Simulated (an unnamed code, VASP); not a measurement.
One calculation of Si4Se3, two programs

```
Si Se
1.0
     5.18895    0.00000    0.00000
     0.00000    5.18895    0.00000
     0.00000    0.00000    5.18895
Si Se
4 3
Direct
  0.17525 0.17525 0.17525
  0.82475 0.82475 0.17525
  0.82475 0.17525 0.82475
  0.17525 0.82475 0.82475
  0.50000 0.00000 0.50000
  0.00000 0.50000 0.50000
  0.50000 0.50000 0.00000
```

Alike in both runs: functional PBE; k mesh 3 × 3 × 3; occupations gaussian, width 0.2 eV; no spin polarisation.

The unnamed code relaxed the structure, and its values are those at the end. VASP's run is a single point on that final structure, the one shown.

```csv
,VASP,unnamed code
version,VASP 6.6.1,unnamed code
potentials or method,"VASP PAW PBE potentials, release 64 (Si, Se)","scalar-relativistic, plane waves, PAW"
plane-wave cutoff (eV),500,420
valence electrons in the cell,34,64
```

```tsv
	VASP	unnamed code	unnamed code less VASP
gap on the k mesh at the Fermi level (eV)	none	none	-
pressure (GPa)	0.5	0.5	-0.04
rms of the force components (eV/Å)	0.013	0.013	-0.0001
```

A gap of «none» marks a metal or a gap that the smearing closes. VASP's potentials hold 34 valence electrons a cell and the unnamed code's 64, so a difference there can come from the potentials and not from the codes.

The k mesh is coarse, so the values compare programs but aren't converged.

How long it took:

|  | unnamed code | VASP |
| --- | --- | --- |
| wall time | 26 s | not given |
| run on | 1 thread | 1 core |
| processor | Intel Xeon at 2.5 GHz (Skylake/Cascade Lake) | Intel Xeon 8259CL |
| launch command | `dft run input.yaml --threads 1 --pin off --max-ram 2560MiB --backend cpu --events-out ev --progress --plain --runs-dir out` | `mpirun -np 1 vasp_std > vasp.out` |

Each run was timed once on a shared host, so it is rough. The unnamed code's time covers its whole relaxation, of 5 steps. The unnamed code was a development build. These times show the scale of the cost.
